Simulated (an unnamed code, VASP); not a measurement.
# Pt in VASP and in the unnamed code

```
CELL_PARAMETERS angstrom
0.00000 -1.98496 -1.98496
0.00000 1.98496 -1.98496
3.96993 0.00000 0.00000
ATOMIC_POSITIONS crystal
Pt 0.51799 0.49400 0.50000
Pt 0.98201 0.00600 0.00000
```

Change from the starting cell: mode 4 frozen in at -0.048 Å and mode 5 at -0.024 Å (largest displacements).

Alike in both runs: task single point; functional PBE; k mesh 16 × 16 × 12; occupations gaussian, width 0.15 eV; no spin polarisation.

```csv
,VASP,unnamed code
version,VASP 6.6.1,unnamed code
potentials or method,"VASP PAW PBE potentials, release 64 (Pt)","scalar-relativistic, plane waves, PAW"
plane-wave cutoff (eV),520,420
valence electrons in the cell,20,36
```

The unnamed code gave:

```
gap on the k mesh at the Fermi level (eV)                     : none
pressure (GPa)                                                : 0.8
traceless stress, the component that is largest in VASP (GPa) : -0.49
rms of the force components (eV/Å)                            : 0.313
```

Task: What did VASP give for the same quantities?

Result: gap on the k mesh at the Fermi level (eV): none; pressure (GPa): 0.3; traceless stress, the component that is largest in VASP (GPa): -0.49; rms of the force components (eV/Å): 0.310.

Atom by atom the forces differ by 0.003 eV/Å (rms over components). A gap of «none» marks a metal or a gap that the smearing closes. VASP's potentials hold 20 valence electrons a cell and the unnamed code's 36, so a difference there can come from the potentials and not from the codes.

Spin-orbit coupling is off throughout.

Time and hardware:

- unnamed code: 25 s of wall time on 2 threads of an Arm Neoverse N1, started by `dft run input.yaml --threads 2 --pin off --max-ram 4096MiB --backend cpu --events-out ev --progress --plain --runs-dir out`.

Each run was timed once on a shared host, so it is rough. A time includes anything else that the run computed. The unnamed code was a development build.
